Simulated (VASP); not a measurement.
Set up this calculation in VASP 6.6.1, as the native input.

```yaml
Task: single point
Functional: PBE
Potentials_or_basis: VASP PAW PBE potentials, release 64 (Ta_pv)
Cutoff: 500 eV
k_mesh: 16 × 16 × 16
Occupations: methfessel-paxton, width 0.1 eV
Spin: no spin polarisation
Dipole_correction: no
Further_INCAR_settings: ALGO = Normal; EDIFF = 1e-06; NBANDS = 12
```

The structure of Ta lies in POSCAR:

```
Ta
1.0
   -1.6603688878      1.6603688878      1.6603688878
    1.6603688878     -1.6603688878      1.6603688878
    1.6603688878      1.6603688878     -1.6603688878
Ta
1
Direct
    0.0000000000      0.0000000000      0.0000000000
```

The input as run:

INCAR

```
SYSTEM = Ta
  ALGO = Normal
  EDIFF = 1E-6
  ENCUT = 500
  GGA = PE
  GGA_COMPAT = .False.
  ISIF = 2
  ISMEAR = 1
  LASPH = .True.
  LCHARG = .False.
  LREAL = .False.
  LWAVE = .False.
  NBANDS = 12
  NELM = 120
  PREC = Accurate
  SIGMA = 0.1
```

KPOINTS

```
k-points
0
Gamma
  16 16 16
  0 0 0
```

Potentials or basis: VASP PAW PBE potentials, release 64 (Ta_pv).

Launch:

```sh
$ cat potpaw_PBE.64/Ta_pv/POTCAR > POTCAR
$ mpirun -np 1 vasp_std > vasp.out
```

Results of the run:

```yaml
Pressure: 0.1 GPa
Band_gap_on_the_k_mesh: zero (an odd number of electrons rules out a gap without spin polarisation)
```

Caveat: spin-orbit coupling is left out, which moves the levels of the heavy elements.

Run time: 16 s on 1 thread of Intel Xeon 8481C, on a shared host, peak memory 0.16 GiB.
